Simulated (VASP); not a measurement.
# MnOsC4N4 (P-43m) in VASP: a series of runs

MnOsC4N4 is run at these levels: PBE; tasks: single point.

Program: VASP 6.6.1. These are calculated values, not measurements. Logs are shortened: lines on timing, memory, paths and dates and some standing lists are left out, and cuts for length are marked.

**1. The cell of the first run**

It takes space group P-43m (No. 215, cubic). The conventional cell has a = 5.638 Å, b = 5.638 Å, c = 5.638 Å, α = 90.00°, β = 90.00°, γ = 90.00°. Within 2.4 Å of Mn (site symmetry -43m) lie 4 C at 1.80 Å. Os (site symmetry -43m) has 4 N at 1.87 Å within 2.5 Å. Within 1.6 Å of C (site symmetry 3m) lie 1 N at 1.21 Å. N (site symmetry 3m) has 1 C at 1.21 Å within 1.6 Å.

**2. Single point, PBE**

The input, INCAR:

```
PREC = Accurate ; ENCUT = 520
EDIFF = 1E-7 ; ISMEAR = 0
SIGMA = 0.1 ; LREAL = False
LASPH = True ; NELM = 60
ALGO = Normal ; ISIF = 2
LWAVE = False ; LCHARG = False
GGA = PE ; NBANDS = 40
```

The input, KPOINTS:

```
Automatic mesh
0
Gamma
  8 8 8
```

The input, POSCAR:

```
MnOsC4N4
1.0
    5.6379286590      0.0000000000      0.0000000000
    0.0000000000      5.6379286590      0.0000000000
    0.0000000000      0.0000000000      5.6379286590
Mn Os C N
1 1 4 4
Direct
    0.0000000000      0.0000000000      0.0000000000
    0.5000000000      0.5000000000      0.5000000000
    0.1842497689      0.1842497689      0.1842497689
    0.1842497689      0.8157502311      0.8157502311
    0.8157502311      0.1842497689      0.8157502311
    0.8157502311      0.8157502311      0.1842497689
    0.3084533752      0.3084533752      0.3084533752
    0.3084533752      0.6915466248      0.6915466248
    0.6915466248      0.3084533752      0.6915466248
    0.6915466248      0.6915466248      0.3084533752
```

Potentials or basis: VASP PAW PBE potentials, release 64 (Mn_pv, Os, C, N).

Launch:

```
$ cat potpaw_PBE.64/Mn_pv/POTCAR potpaw_PBE.64/Os/POTCAR potpaw_PBE.64/C/POTCAR potpaw_PBE.64/N/POTCAR > POTCAR
$ mpirun -np 1 vasp_std > vasp.out
```

OUTCAR:

```text
PREC = Accurate
   ENCUT = 520
   EDIFF = 1E-7
   ISMEAR = 0
   LREAL = False
   LASPH = True
   NELM = 60
   ISIF = 2
   GGA = PE

 ion  position               nearest neighbor table
   1  0.000  0.000  0.000-   3 1.80   4 1.80   5 1.80   6 1.80
   2  0.500  0.500  0.500-   7 1.87   8 1.87   9 1.87  10 1.87
   3  0.184  0.184  0.184-   7 1.21   1 1.80
   4  0.184  0.816  0.816-   8 1.21   1 1.80
   5  0.816  0.184  0.816-   9 1.21   1 1.80
   6  0.816  0.816  0.184-  10 1.21   1 1.80
   7  0.308  0.308  0.308-   3 1.21   2 1.87
   8  0.308  0.692  0.692-   4 1.21   2 1.87
   9  0.692  0.308  0.692-   5 1.21   2 1.87
  10  0.692  0.692  0.308-   6 1.21   2 1.87

  LATTYP: Found a simple cubic cell.
 ALAT       =     5.6379286590

  Lattice vectors:

 A1 = (   5.6379286590,   0.0000000000,   0.0000000000)
 A2 = (   0.0000000000,   5.6379286590,   0.0000000000)
 A3 = (   0.0000000000,   0.0000000000,   5.6379286590)

Analysis of symmetry for initial positions (statically):
=====================================================================
 Subroutine PRICEL returns:
 Original cell was already a primitive cell.

 Routine SETGRP: Setting up the symmetry group for a
 simple cubic supercell.

 Subroutine GETGRP returns: Found 24 space group operations
 (whereof 24 operations were pure point group operations)
 out of a pool of 48 trial point group operations.

The static configuration has the point symmetry T_d .

Analysis of symmetry for dynamics (positions and initial velocities):
=====================================================================
 Subroutine PRICEL returns:
 Original cell was already a primitive cell.

 Routine SETGRP: Setting up the symmetry group for a
 simple cubic supercell.

 Subroutine GETGRP returns: Found 24 space group operations
 (whereof 24 operations were pure point group operations)
 out of a pool of 48 trial point group operations.

The dynamic configuration has the point symmetry T_d .

 Subroutine INISYM returns: Found 24 space group operations
 (whereof 24 operations are pure point group operations),
 and found     1 'primitive' translations

----------------------------------------------------------------------------------------

                                     Primitive cell

  volume of cell :     179.2086

  direct lattice vectors                    reciprocal lattice vectors
     5.637928659  0.000000000  0.000000000     0.177370105  0.000000000  0.000000000
     0.000000000  5.637928659  0.000000000     0.000000000  0.177370105  0.000000000
     0.000000000  0.000000000  5.637928659     0.000000000  0.000000000  0.177370105

  length of vectors
     5.637928659  5.637928659  5.637928659     0.177370105  0.177370105  0.177370105

  position of ions in fractional coordinates (direct lattice)
     0.000000000  0.000000000  0.000000000
     0.500000000  0.500000000  0.500000000
     0.184249769  0.184249769  0.184249769
     0.184249769  0.815750231  0.815750231
     0.815750231  0.184249769  0.815750231
     0.815750231  0.815750231  0.184249769
     0.308453375  0.308453375  0.308453375
     0.308453375  0.691546625  0.691546625
     0.691546625  0.308453375  0.691546625
     0.691546625  0.691546625  0.308453375

  ion indices of the primitive-cell ions
   primitive index   ion index
                 1           1
                 2           2
                 3           3
                 4           4
                 5           5
                 6           6
                 7           7
                 8           8
                 9           9
                10          10

----------------------------------------------------------------------------------------

 KPOINTS: Automatic mesh

Automatic generation of k-mesh.
 Grid dimensions read from file:
 generate k-points for:    8    8    8

 Generating k-lattice:

  Cartesian coordinates                     Fractional coordinates (reciprocal lattice)
     0.022171263  0.000000000  0.000000000     0.125000000  0.000000000  0.000000000
     0.000000000  0.022171263  0.000000000     0.000000000  0.125000000  0.000000000
     0.000000000  0.000000000  0.022171263     0.000000000  0.000000000  0.125000000

  Length of vectors
     0.022171263  0.022171263  0.022171263

  Shift w.r.t. Gamma in fractional coordinates (k-lattice)
     0.000000000  0.000000000  0.000000000

 Subroutine IBZKPT returns following result:
 ===========================================

 Found     35 irreducible k-points:

 Following reciprocal coordinates:
            Coordinates               Weight
  0.000000  0.000000  0.000000      1.000000
  0.125000  0.000000  0.000000      6.000000
  0.250000  0.000000  0.000000      6.000000
  0.375000  0.000000  0.000000      6.000000
  0.500000  0.000000  0.000000      3.000000
  0.125000  0.125000  0.000000     12.000000
[... 16 lines left out ...]
  0.375000  0.375000  0.125000     24.000000
  0.500000  0.375000  0.125000     24.000000
 [... further k-points ...]
   k-points           NKPTS =     35   k-points in BZ     NKDIM =     35   number of bands    NBANDS=     40
   number of dos      NEDOS =    301   number of ions     NIONS =     10
   total plane-waves  NPLWV =  74088
   dimension x,y,z NGX =    42 NGY =   42 NGZ =   42
   dimension x,y,z NGXF=    84 NGYF=   84 NGZF=   84
   ions per type =               1   1   4   4
   NGX,Y,Z   is equivalent  to a cutoff of  12.38, 12.38, 12.38 a.u.
   NGXF,Y,Z  is equivalent  to a cutoff of  24.77, 24.77, 24.77 a.u.
 SYSTEM =  unknown system
   PREC   = accura    normal or accurate (medium, high low for compatibility)
   ISTART =      0    job   : 0-new  1-cont  2-samecut
   ICHARG =      2    charge: 1-file 2-atom 10-const
   ISPIN  =      1    spin polarized calculation?
   LNONCOLLINEAR =      F non collinear calculations
   LSORBIT =      F    spin-orbit coupling
   LASPH  =      T    aspherical Exc in radial PAW
   ENCUT  =  520.0 eV  38.22 Ry    6.18 a.u.  10.48 10.48 10.48*2*pi/ulx,y,z
   NELM   =     60;   NELMIN=  2; NELMDL= -5     # of ELM steps
   EDIFF  = 0.1E-06   stopping-criterion for ELM
   LREAL  =      F    real-space projection
   EDIFFG = 0.1E-05   stopping-criterion for IOM
   NSW    =      0    number of steps for IOM
   IBRION =     -1    ionic relax: 0-MD 1-quasi-New 2-CG
   NFREE  =      0    steps in history (QN), initial steepest desc. (CG)
   ISIF   =      2    stress and relaxation
   ISYM   =      2    0-nonsym 1-usesym 2-fastsym
   POTIM  = 0.5000    time-step for ionic-motion
   TEBEG  =    0.0;   TEEND  =   0.0 temperature during run
   PSTRESS=    0.0 pullay stress
   NELECT =      57.0000    total number of electrons
   NUPDOWN=      -1.0000    fix difference up-down
   EMIN   =  10.00;   EMAX   =-10.00  energy-range for DOS
   EFERMI =   0.00;   METHOD = LEGACY
   ISMEAR =     0;   SIGMA  =   0.10  broadening in eV -4-tet -1-fermi 0-gaus
   EFERMI_NEDOS =   21; number of points for ismear=-14 and -15
   IALGO  =     38    algorithm
   IMIX   =      4    mixing-type and parameters
     AMIX     =   0.40;   BMIX     =  1.00
     AMIX_MAG =   1.60;   BMIX_MAG =  1.00
  volume/ion in A,a.u.               =      17.92       120.94
  Fermi-wavevector in a.u.,A,eV,Ry     =   1.117498  2.111766 16.990989  1.248802
  Thomas-Fermi vector in A             =   2.254122
   LORBIT       =      0    0 simple, 1 ext, 2 COOP (PROOUT), +10 PAW based schemes
   GGA     = PE    functional components
   LHFCALC =     F    Hartree Fock is set to
   AEXX    =    0.0000 exact exchange contribution
   IVDW    =     0    specifies the selected vdW correction
   LEPSILON=     F    determine dielectric tensor
   LRPA    =     F    only Hartree local field effects (RPA)
 non-spin polarized calculation
 Gauss-broadening in eV      SIGMA  =   0.10
  energy-cutoff  :      520.00
  volume of cell :      179.21
 maximum number of plane-waves:      4849
 NGX is ok and might be reduce to    42
   NGX = 21   NGY = 21   NGZ = 21

 number of electron      57.0000028 magnetization

 Free energy of the ion-electron system (eV)
  ---------------------------------------------------
  ext. energy  EPLUGINS =         0.00000000
  ---------------------------------------------------
  free energy    TOTEN  =       -83.82449037 eV

  energy without entropy =      -83.80570271  energy(sigma->0) =      -83.81509654

 E-fermi :   0.4761     XC(G=0):  -7.9782

 val. band max:        0.4458973144   @ k =   0.1250   0.0000   0.0000
 cond. band min:       0.5022292849   @ k =   0.1250   0.1250   0.0000
 fundamental gap:      0.0563319705
 Fermi energy:         0.4760640581

 k-point     1 :       0.0000    0.0000    0.0000
  band No.  band energies     occupation
      1     -47.7110      2.00000
      2     -47.7110      2.00000
      3     -47.7110      2.00000
      4     -18.1044      2.00000
      5     -17.8625      2.00000
      6     -17.8625      2.00000
[... 32 lines left out ...]
     39       5.6656      0.00000
     40       5.7544      0.00000

 k-point     2 :       0.1250    0.0000    0.0000
  band No.  band energies     occupation
      1     -47.7110      2.00000
      2     -47.7110      2.00000
      3     -47.7110      2.00000
      4     -18.0980      2.00000
      5     -17.8691      2.00000
      6     -17.8626      2.00000
[... 935 lines left out ...]
     39       5.4221      0.00000
     40       5.6310      0.00000

 k-point    24 :       0.5000    0.3750    0.1250
  band No.  band energies     occupation
      1     -47.7110      2.00000
      2     -47.7110      2.00000
      3     -47.7110      2.00000
      4     -18.0250      2.00000
      5     -17.9005      2.00000
      6     -17.8845      2.00000
[... 32 lines left out ...]
     39       5.4262      0.00000
     40       5.5861      0.00000

 [... further k-points ...]

------------------------ aborting loop because EDIFF is reached ----------------------------------------

  FORCE on cell =-STRESS in cart. coord.  units (eV):
  Direction    XX          YY          ZZ          XY          YZ          ZX
  --------------------------------------------------------------------------------------
  -------------------------------------------------------------------------------------
  Total        0.7122944      0.7122944      0.7122944     -0.0000000      0.0000000     -0.0000000
  in kB        6.3681222      6.3681222      6.3681222     -0.0000000      0.0000000     -0.0000000
  external PRESSURE =       6.3681222 kB  Pullay stress =       0.0000000 kB

 VOLUME and BASIS-vectors are now :
 -----------------------------------------------------------------------------
  energy-cutoff  :      520.00
  volume of cell :      179.21
      direct lattice vectors                 reciprocal lattice vectors
     5.637928659  0.000000000  0.000000000     0.177370105  0.000000000  0.000000000
     0.000000000  5.637928659  0.000000000     0.000000000  0.177370105  0.000000000
     0.000000000  0.000000000  5.637928659     0.000000000  0.000000000  0.177370105

 POSITION                                       TOTAL-FORCE (eV/Angst)
 -----------------------------------------------------------------------------------
      0.00000      0.00000      0.00000         0.000000     -0.000000     -0.000000
      2.81896      2.81896      2.81896         0.000000     -0.000000     -0.000000
      1.03879      1.03879      1.03879        -0.069059     -0.069059     -0.069059
      1.03879      4.59914      4.59914        -0.069059      0.069059      0.069059
      4.59914      1.03879      4.59914         0.069059     -0.069059      0.069059
      4.59914      4.59914      1.03879         0.069059      0.069059     -0.069059
      1.73904      1.73904      1.73904        -0.063173     -0.063173     -0.063173
      1.73904      3.89889      3.89889        -0.063173      0.063173      0.063173
      3.89889      1.73904      3.89889         0.063173     -0.063173      0.063173
      3.89889      3.89889      1.73904         0.063173      0.063173     -0.063173
 -----------------------------------------------------------------------------------
    total drift:                                0.000000      0.000000     -0.000000

  FREE ENERGIE OF THE ION-ELECTRON SYSTEM (eV)
  ---------------------------------------------------
  free  energy   TOTEN  =       -83.8244903719 eV

  energy  without entropy=      -83.8057027112  energy(sigma->0) =      -83.81509654
```

Run time: 8 min. Hardware: 1 thread of Intel Xeon Platinum 8488C (Sapphire Rapids), shared host; peak memory 0.41 GiB.

Results:

- Free energy: -83.8245 eV
- Pressure: 0.6 GPa
- Largest force: 0.120 eV/Å
- Band gap on the k mesh: zero (an odd number of electrons rules out a gap without spin polarisation)

Forces on the atoms (eV/Å):
```
Mn   0.000  0.000  0.000
Os   0.000  0.000  0.000
C   -0.069 -0.069 -0.069
C   -0.069  0.069  0.069
C    0.069 -0.069  0.069
C    0.069  0.069 -0.069
N   -0.063 -0.063 -0.063
N   -0.063  0.063  0.063
N    0.063 -0.063  0.063
N    0.063  0.063 -0.063
```

Caveat: spin-orbit coupling is left out, which moves the levels of the heavy elements; the run has no spin polarisation. With open d or f shells a metallic result of PBE can be an artefact of self-interaction; +U or a hybrid may open a gap.

(Continued in part 2 of 2.)

The gap in the log of VASP goes by the Fermi energy; the results here count the filled bands.